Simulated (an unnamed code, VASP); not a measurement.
# NaSe3 in VASP and in the unnamed code

```
CELL_PARAMETERS angstrom
-2.03439 2.03439 5.26407
2.03439 -2.03439 5.26407
2.03439 2.03439 -5.26407
ATOMIC_POSITIONS crystal
Na 0.00000 0.00000 0.00000
Se 0.50000 0.50000 0.00000
Se 0.25000 0.75000 0.50000
Se 0.75000 0.25000 0.50000
```

Alike in both runs: functional PBE; k mesh 16 × 16 × 16; occupations gaussian, width 0.1 eV; no spin polarisation.

The unnamed code relaxed the structure, and its values are those at the end. VASP's run is a single point on that final structure, the one shown.

|  | VASP | unnamed code |
| --- | --- | --- |
| version | VASP 6.6.1 | unnamed code |
| potentials or method | VASP PAW PBE potentials, release 64 (Na_pv, Se) | scalar-relativistic, plane waves, PAW |
| plane-wave cutoff (eV) | 520 | 420 |
| valence electrons in the cell | 25 | 57 |

```csv
,VASP,unnamed code,unnamed code less VASP
gap on the k mesh at the Fermi level (eV),none,none,-
pressure (GPa),0.0,0.0,-0.03
```

A gap of «none» marks a metal or a gap that the smearing closes. The functional is the same, so the differences come from potentials, cutoffs and numerics. VASP's potentials hold 25 valence electrons a cell and the unnamed code's 57, so a difference there can come from the potentials and not from the codes.

Cost of the runs:

- unnamed code: 6.7 min of wall time on 1 thread of an Arm Neoverse N1, started by `dft run input.yaml --threads 1 --pin off --max-ram 2560MiB --backend cpu --events-out ev --progress --plain --runs-dir out`.

Each time is that of a single run on a shared host, so it is rough. The unnamed code's time covers its whole relaxation, of 4 steps. The unnamed code was a development build.
